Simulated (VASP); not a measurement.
# BN (P1) in VASP: notebook

BN is run at these levels: PBEsol; tasks: single point.

Everything below comes from runs of VASP 6.6.1. Logs are shortened: lines on timing, memory, paths and dates and some standing lists are left out, and cuts for length are marked.

## (1) The cell of the first run

The typed cell holds 12 atoms: a = 2.549 Å, b = 2.549 Å, c = 12.791 Å, α = 78.99°, β = 79.47°, γ = 60.00°.

## (2) Single point, PBEsol (the part above a cut slid along it)

File INCAR:

```
ALGO = Normal
EDIFF = 1E-6
ENCUT = 600
GGA = PS
GGA_COMPAT = False
ISIF = 2
ISMEAR = 0
LASPH = True
LCHARG = True
LELF = True
LREAL = False
LVHAR = True
LWAVE = False
NBANDS = 36
NELM = 120
PREC = Accurate
SIGMA = 0.05
```

File KPOINTS:

```
k-points
0
Gamma
  10 10 2
```

File POSCAR:

```
BN
1.0
    1.8026024952     -1.8026024952      0.0000000000
    1.8026024952      0.0000000000     -1.8026024952
    9.4636630997      6.1588918585      6.0086749839
B N
6 6
Direct
    0.1996722222      0.1805777778      0.2291333333
    0.6302277778      0.6250222222      0.0624666667
   -0.2308833333     -0.2638666667      0.3958000000
   -0.0919944444     -0.1527555556      0.7291333333
    0.3385611111      0.2916888889      0.5624666667
   -0.5225500000      0.4028000000      0.8958000000
    0.4114777778      0.3750222222      0.4374666667
    0.8420333333      0.8194666667      0.2708000000
   -0.0190777778     -0.0694222222      0.6041333333
    0.1198111111      0.0416888889      0.9374666667
   -0.4496333333     -0.5138666667      0.7708000000
    0.2725888889      0.2639111111      0.1041333333
```

Potentials or basis: VASP PAW PBE potentials, release 64 (B, N).

On the command line:

```sh
$ cat potpaw_PBE.64/B/POTCAR potpaw_PBE.64/N/POTCAR > POTCAR
$ mpirun -np 1 vasp_std > vasp.out
```

OUTCAR:

```text
EDIFF = 1E-6
   ENCUT = 600
   GGA = PS
   ISIF = 2
   ISMEAR = 0
   LASPH = True
   LREAL = False
   NELM = 120
   PREC = Accurate

 ion  position               nearest neighbor table
   1  0.200  0.181  0.229-  12 1.56   8 1.56   8 1.56   8 1.56
   2  0.630  0.625  0.062-  12 1.56  12 1.56  12 1.56
   3  0.769  0.736  0.396-   8 1.56   7 1.56   7 1.56   7 1.56
   4  0.908  0.847  0.729-   9 1.56  11 1.56  11 1.56  11 1.56
   5  0.339  0.292  0.562-   9 1.56   9 1.56   9 1.56   7 1.56
   6  0.477  0.403  0.896-  11 1.56  10 1.56  10 1.56  10 1.56
   7  0.411  0.375  0.437-   5 1.56   3 1.56   3 1.56   3 1.56
   8  0.842  0.819  0.271-   3 1.56   1 1.56   1 1.56   1 1.56
   9  0.981  0.931  0.604-   5 1.56   5 1.56   5 1.56   4 1.56
  10  0.120  0.042  0.937-   6 1.56   6 1.56   6 1.56
  11  0.550  0.486  0.771-   6 1.56   4 1.56   4 1.56   4 1.56
  12  0.273  0.264  0.104-   2 1.56   2 1.56   2 1.56   1 1.56

  LATTYP: Found a triclinic cell.
 ALAT       =     4.4154563223
 B/A-ratio  =     0.5773502692
 C/A-ratio  =     3.1450284106
 COS(alpha) =     0.0076489806
 COS(beta)  =     0.2252231907
 COS(gamma) =     0.8660254038

  Lattice vectors:

 A1 = (   1.8026024952,  -3.6052049904,   1.8026024952)
 A2 = (   0.0000000000,  -1.8026024952,   1.8026024952)
 A3 = (  -2.2532531189,  -9.7640968489,  -9.6138799743)

Analysis of symmetry for initial positions (statically):
=====================================================================
 Subroutine PRICEL returns:
 Original cell was already a primitive cell.

 Routine SETGRP: Setting up the symmetry group for a
 triclinic supercell.

 Subroutine GETGRP returns: Found  1 space group operations
 (whereof  1 operations were pure point group operations)
 out of a pool of  2 trial point group operations.

The static configuration has the point symmetry C_1 .

Analysis of symmetry for dynamics (positions and initial velocities):
=====================================================================
 Subroutine PRICEL returns:
 Original cell was already a primitive cell.

 Routine SETGRP: Setting up the symmetry group for a
 triclinic supercell.

 Subroutine GETGRP returns: Found  1 space group operations
 (whereof  1 operations were pure point group operations)
 out of a pool of  2 trial point group operations.

The dynamic configuration has the point symmetry C_1 .

 Subroutine INISYM returns: Found  1 space group operations
 (whereof  1 operations are pure point group operations),
 and found     1 'primitive' translations

----------------------------------------------------------------------------------------

                                     Primitive cell

  volume of cell :      70.2880

  direct lattice vectors                    reciprocal lattice vectors
     1.802602495 -1.802602495  0.000000000     0.157950642 -0.396802834  0.157950642
     1.802602495  0.000000000 -1.802602495     0.154098188  0.154098188 -0.400655288
     9.463663100  6.158891858  6.008674984     0.046229456  0.046229456  0.046229456

  length of vectors
     2.549264896  2.549264896 12.790505981     0.455356234  0.456088986  0.080071767

  position of ions in fractional coordinates (direct lattice)
     0.199672222  0.180577778  0.229133333
     0.630227778  0.625022222  0.062466667
     0.769116667  0.736133333  0.395800000
     0.908005556  0.847244444  0.729133333
     0.338561111  0.291688889  0.562466667
     0.477450000  0.402800000  0.895800000
     0.411477778  0.375022222  0.437466667
     0.842033333  0.819466667  0.270800000
     0.980922222  0.930577778  0.604133333
     0.119811111  0.041688889  0.937466667
     0.550366667  0.486133333  0.770800000
     0.272588889  0.263911111  0.104133333

  ion indices of the primitive-cell ions
   primitive index   ion index
                 1           1
                 2           2
                 3           3
                 4           4
                 5           5
                 6           6
                 7           7
                 8           8
                 9           9
                10          10
                11          11
                12          12

----------------------------------------------------------------------------------------

 KPOINTS: k-points

Automatic generation of k-mesh.
 Grid dimensions read from file:
 generate k-points for:   10   10    2

 Generating k-lattice:

  Cartesian coordinates                     Fractional coordinates (reciprocal lattice)
     0.015795064 -0.039680283  0.015795064     0.100000000  0.000000000  0.000000000
     0.015409819  0.015409819 -0.040065529     0.000000000  0.100000000  0.000000000
     0.023114728  0.023114728  0.023114728     0.000000000  0.000000000  0.500000000

  Length of vectors
     0.045535623  0.045608899  0.040035884

  Shift w.r.t. Gamma in fractional coordinates (k-lattice)
     0.000000000  0.000000000  0.000000000

 Subroutine IBZKPT returns following result:
 ===========================================

 Found    104 irreducible k-points:

 Following reciprocal coordinates:
            Coordinates               Weight
  0.000000  0.000000  0.000000      1.000000
  0.100000  0.000000  0.000000      2.000000
  0.200000  0.000000  0.000000      2.000000
  0.300000  0.000000 -0.000000      2.000000
  0.400000  0.000000 -0.000000      2.000000
  0.500000  0.000000 -0.000000      1.000000
[... 16 lines left out ...]
 -0.400000  0.200000 -0.000000      2.000000
 -0.300000  0.200000  0.000000      2.000000
 [... further k-points ...]
   k-points           NKPTS =    104   k-points in BZ     NKDIM =    104   number of bands    NBANDS=     36
   number of dos      NEDOS =    301   number of ions     NIONS =     12
   total plane-waves  NPLWV =  43200
   dimension x,y,z NGX =    20 NGY =   20 NGZ =  108
   dimension x,y,z NGXF=    40 NGYF=   40 NGZF=  216
   ions per type =               6   6
   NGX,Y,Z   is equivalent  to a cutoff of  13.04, 13.04, 14.04 a.u.
   NGXF,Y,Z  is equivalent  to a cutoff of  26.09, 26.09, 28.07 a.u.
 SYSTEM =  unknown system
   PREC   = accura    normal or accurate (medium, high low for compatibility)
   ISTART =      0    job   : 0-new  1-cont  2-samecut
   ICHARG =      2    charge: 1-file 2-atom 10-const
   ISPIN  =      1    spin polarized calculation?
   LNONCOLLINEAR =      F non collinear calculations
   LSORBIT =      F    spin-orbit coupling
   LASPH  =      T    aspherical Exc in radial PAW
   ENCUT  =  600.0 eV  44.10 Ry    6.64 a.u.   5.09  5.09 25.55*2*pi/ulx,y,z
   NELM   =    120;   NELMIN=  2; NELMDL= -5     # of ELM steps
   EDIFF  = 0.1E-05   stopping-criterion for ELM
   LREAL  =      F    real-space projection
   EDIFFG = 0.1E-04   stopping-criterion for IOM
   NSW    =      0    number of steps for IOM
   IBRION =     -1    ionic relax: 0-MD 1-quasi-New 2-CG
   NFREE  =      0    steps in history (QN), initial steepest desc. (CG)
   ISIF   =      2    stress and relaxation
   ISYM   =      2    0-nonsym 1-usesym 2-fastsym
   POTIM  = 0.5000    time-step for ionic-motion
   TEBEG  =    0.0;   TEEND  =   0.0 temperature during run
   PSTRESS=    0.0 pullay stress
   NELECT =      48.0000    total number of electrons
   NUPDOWN=      -1.0000    fix difference up-down
   EMIN   =  10.00;   EMAX   =-10.00  energy-range for DOS
   EFERMI =   0.00;   METHOD = LEGACY
   ISMEAR =     0;   SIGMA  =   0.05  broadening in eV -4-tet -1-fermi 0-gaus
   EFERMI_NEDOS =   21; number of points for ismear=-14 and -15
   IALGO  =     38    algorithm
   IMIX   =      4    mixing-type and parameters
     AMIX     =   0.40;   BMIX     =  1.00
     AMIX_MAG =   1.60;   BMIX_MAG =  1.00
  volume/ion in A,a.u.               =       5.86        39.53
  Fermi-wavevector in a.u.,A,eV,Ry     =   1.441656  2.724334 28.277953  2.078371
  Thomas-Fermi vector in A             =   2.560263
   LORBIT       =      0    0 simple, 1 ext, 2 COOP (PROOUT), +10 PAW based schemes
   GGA     = PS    functional components
   LHFCALC =     F    Hartree Fock is set to
   AEXX    =    0.0000 exact exchange contribution
   IVDW    =     0    specifies the selected vdW correction
   LEPSILON=     F    determine dielectric tensor
   LRPA    =     F    only Hartree local field effects (RPA)
 non-spin polarized calculation
 Gauss-broadening in eV      SIGMA  =   0.05
  energy-cutoff  :      600.00
  volume of cell :       70.29
 maximum number of plane-waves:      2364
   NGX = 11   NGY = 11   NGZ = 51

 number of electron      47.9999992 magnetization

 Free energy of the ion-electron system (eV)
  ---------------------------------------------------
  ext. energy  EPLUGINS =         0.00000000
  ---------------------------------------------------
  free energy    TOTEN  =      -107.60750875 eV

  energy without entropy =     -107.60750875  energy(sigma->0) =     -107.60750875

 E-fermi :   8.2543     XC(G=0): -13.0918

 val. band max:        7.9524669081   @ k =   0.0000   0.0000   0.0000
 cond. band min:      10.4048215629   @ k =  -0.3000   0.3000  -0.0000
 fundamental gap:      2.4523546547
 Fermi energy:         8.2542650771

 k-point     1 :       0.0000    0.0000    0.0000
  band No.  band energies     occupation
      1     -12.9332      2.00000
      2     -12.2208      2.00000
      3     -12.0187      2.00000
      4     -10.3363      2.00000
      5     -10.1207      2.00000
      6      -8.4260      2.00000
[... 28 lines left out ...]
     35      17.5939      0.00000
     36      17.7481      0.00000

 k-point     2 :       0.1000    0.0000    0.0000
  band No.  band energies     occupation
      1     -12.7139      2.00000
      2     -12.0278      2.00000
      3     -11.7766      2.00000
      4     -10.2009      2.00000
      5      -9.8586      2.00000
      6      -8.2654      2.00000
[... 28 lines left out ...]
     35      17.9219      0.00000
     36      18.1140      0.00000

 k-point     3 :       0.2000    0.0000    0.0000
  band No.  band energies     occupation
      1     -12.0667      2.00000
      2     -11.4390      2.00000
      3     -11.0842      2.00000
      4      -9.7320      2.00000
      5      -9.1774      2.00000
      6      -7.8130      2.00000
[... 28 lines left out ...]
     35      18.9631      0.00000
     36      19.1337      0.00000

 k-point     4 :       0.3000    0.0000   -0.0000
  band No.  band energies     occupation
      1     -11.0338      2.00000
      2     -10.4789      2.00000
      3     -10.0132      2.00000
      4      -8.9631      2.00000
      5      -8.2267      2.00000
      6      -7.1978      2.00000
[... 28 lines left out ...]
     35      18.7844      0.00000
     36      19.4296      0.00000

 k-point     5 :       0.4000    0.0000   -0.0000
  band No.  band energies     occupation
      1      -9.7470      2.00000
      2      -9.2860      2.00000
      3      -8.7264      2.00000
      4      -8.1688      2.00000
      5      -7.3743      2.00000
      6      -6.7842      2.00000
[... 655 lines left out ...]
 k-point    22 :       0.5000    0.2000   -0.0000
  band No.  band energies     occupation
      1      -9.2082      2.00000
      2      -8.8104      2.00000
      3      -8.1459      2.00000
      4      -7.8873      2.00000
      5      -7.0776      2.00000
      6      -6.5688      2.00000
[... 28 lines left out ...]
     35      19.9164      0.00000
     36      20.3343      0.00000

 k-point    23 :      -0.4000    0.2000   -0.0000
  band No.  band energies     occupation
      1      -8.3963      2.00000
      2      -8.0027      2.00000
      3      -7.7374      2.00000
      4      -7.4330      2.00000
      5      -7.1115      2.00000
      6      -6.5332      2.00000
[... 28 lines left out ...]
     35      19.6924      0.00000
     36      20.1196      0.00000

 k-point    24 :      -0.3000    0.2000    0.0000
  band No.  band energies     occupation
      1      -9.2343      2.00000
      2      -8.6958      2.00000
      3      -8.4103      2.00000
      4      -7.5959      2.00000
      5      -7.2310      2.00000
      6      -6.5077      2.00000
[... 28 lines left out ...]
     35      19.8400      0.00000
     36      20.3415      0.00000

 [... further k-points ...]
[... 5 lines left out ...]
  --------------------------------------------------------------------------------------
  -------------------------------------------------------------------------------------
  Total        0.5025367      0.0178594     -0.6283224      2.6869171      3.0722271      1.2309784
  in kB       11.4550552      0.4070954    -14.3222741     61.2468425     70.0297767     28.0594949
  external PRESSURE =      -0.8200411 kB  Pullay stress =       0.0000000 kB

 VOLUME and BASIS-vectors are now :
 -----------------------------------------------------------------------------
  energy-cutoff  :      600.00
  volume of cell :       70.29
      direct lattice vectors                 reciprocal lattice vectors
     1.802602495 -1.802602495  0.000000000     0.157950642 -0.396802834  0.157950642
     1.802602495  0.000000000 -1.802602495     0.154098188  0.154098188 -0.400655288
     9.463663100  6.158891858  6.008674984     0.046229456  0.046229456  0.046229456

 POSITION                                       TOTAL-FORCE (eV/Angst)
 -----------------------------------------------------------------------------------
      2.85388      1.05128      1.05128         0.237255      0.147568      0.163744
      2.85388     -0.75132     -0.75132         0.178125      1.560997      0.579285
      6.45909      1.05128      1.05128         0.107708      0.110323      0.107069
     10.06429      2.85388      2.85388         0.080271      0.097506      0.084759
      6.45909      2.85388      2.85388         0.101931      0.103411      0.102206
     10.06429      4.65648      4.65648        -0.431676     -0.024432     -0.207013
      5.55778      1.95258      1.95258        -0.104356     -0.105948     -0.105401
      5.55778      0.14998      0.14998        -0.101918     -0.096949     -0.102592
      9.16299      1.95258      1.95258        -0.102234     -0.112351     -0.104676
      9.16299      5.55778      5.55778        -0.263357     -1.353254     -0.458408
      9.16299      3.75518      3.75518        -0.134790     -0.239732     -0.156132
      1.95258      0.14998      0.14998         0.433043     -0.087139      0.097161
 -----------------------------------------------------------------------------------
    total drift:                                0.000072      0.000355      0.000152

  FREE ENERGIE OF THE ION-ELECTRON SYSTEM (eV)
  ---------------------------------------------------
  free  energy   TOTEN  =      -107.6075087545 eV

  energy  without entropy=     -107.6075087545  energy(sigma->0) =     -107.60750875
```

It took 8.3 min on 1 thread of Oxide Virtual Turin-like, shared host; peak memory 0.32 GiB.

Results:

```yaml
Free_energy: -107.6075 eV
Pressure: -0.1 GPa
Largest_force: 1.675 eV/Å
Band_gap_on_the_k_mesh: 2.45 eV (least direct gap 4.02 eV)
```

Forces on the atoms (eV/Å):
```
B    0.237  0.148  0.164
B    0.178  1.561  0.579
B    0.108  0.110  0.107
B    0.080  0.098  0.085
B    0.102  0.103  0.102
B   -0.432 -0.024 -0.207
N   -0.104 -0.106 -0.105
N   -0.102 -0.097 -0.103
N   -0.102 -0.112 -0.105
N   -0.263 -1.353 -0.458
N   -0.135 -0.240 -0.156
N    0.433 -0.087  0.097
```

Stress tensor (GPa, compression positive):
```
 1.15  6.12  2.81
 6.12  0.04  7.00
 2.81  7.00 -1.43
```

Levels at points of the mesh, in eV from the valence-band top:
```csv
k point,band 22,band 23,band 24,band 25,band 26,band 27
"(0.00, 0.00, 0.00)",-0.43,-0.35,0.00,6.76,7.92,8.02
"(0.50, 0.00, 0.00)",-3.19,-2.37,-1.81,2.96,4.64,5.40
"(0.00, 0.50, 0.00)",-3.13,-2.40,-2.18,3.72,4.61,5.32
"(0.50, 0.50, 0.00)",-3.08,-2.39,-2.34,4.15,4.54,5.31
"(0.00, 0.00, 0.50)",-0.63,-0.40,-0.37,6.81,7.86,7.95
"(0.50, 0.00, 0.50)",-2.87,-2.49,-1.77,3.00,4.31,5.74
"(0.00, 0.50, 0.50)",-2.91,-2.52,-2.06,3.76,4.29,5.66
"(0.50, 0.50, 0.50)",-2.88,-2.51,-2.13,4.04,4.45,5.59
```

Caveat: the cell differs from its parent crystal (the part above a cut slid along it); the PAW data sets were made with another functional, which shifts forces and pressure a little. A k mesh can miss the band edges.

[end of part 1 of 2]
